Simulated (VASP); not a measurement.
A run of VASP 6.6.1:

INCAR

```
PREC = Accurate
ENCUT = 600
EDIFF = 1E-6
ISMEAR = 0
SIGMA = 0.05
LREAL = F
LASPH = T
NELM = 120
ALGO = Normal
ISIF = 2
LWAVE = F
LCHARG = F
GGA = PE
NBANDS = 36
GGA_COMPAT = F
```

Contents of KPOINTS:

```
regular mesh
0
Gamma
  6 6 6
```

File POSCAR:

```
CoSi
1.0
    4.4380000000      0.0000000000      0.0000000000
    0.0000000000      4.4380000000      0.0000000000
    0.0000000000      0.0000000000      4.4380000000
Co Si
4 4
Direct
    0.1400000000      0.1400000000      0.1400000000
    0.3600000000      0.8600000000      0.6400000000
    0.6400000000      0.3600000000      0.8600000000
    0.8600000000      0.6400000000      0.3600000000
    0.8430000000      0.8430000000      0.8430000000
    0.6570000000      0.1570000000      0.3430000000
    0.3430000000      0.6570000000      0.1570000000
    0.1570000000      0.3430000000      0.6570000000
```

Potentials or basis: VASP PAW PBE potentials, release 64 (Co, Si).

Command:

```bash
$ cat potpaw_PBE.64/Co/POTCAR potpaw_PBE.64/Si/POTCAR > POTCAR
$ mpirun -np 1 vasp_std > vasp.out
```

Hardware: 1 thread of Intel(R) Xeon(R) Processor (Emerald Rapids), with other jobs on the host.

Problem. How long does it take, and how much memory?

Solution. Wall time 110 s on 1 thread of Intel(R) Xeon(R) Processor (Emerald Rapids), with other jobs on the host, peak memory 0.24 GiB. Counts: scf iterations 15, k points 24.
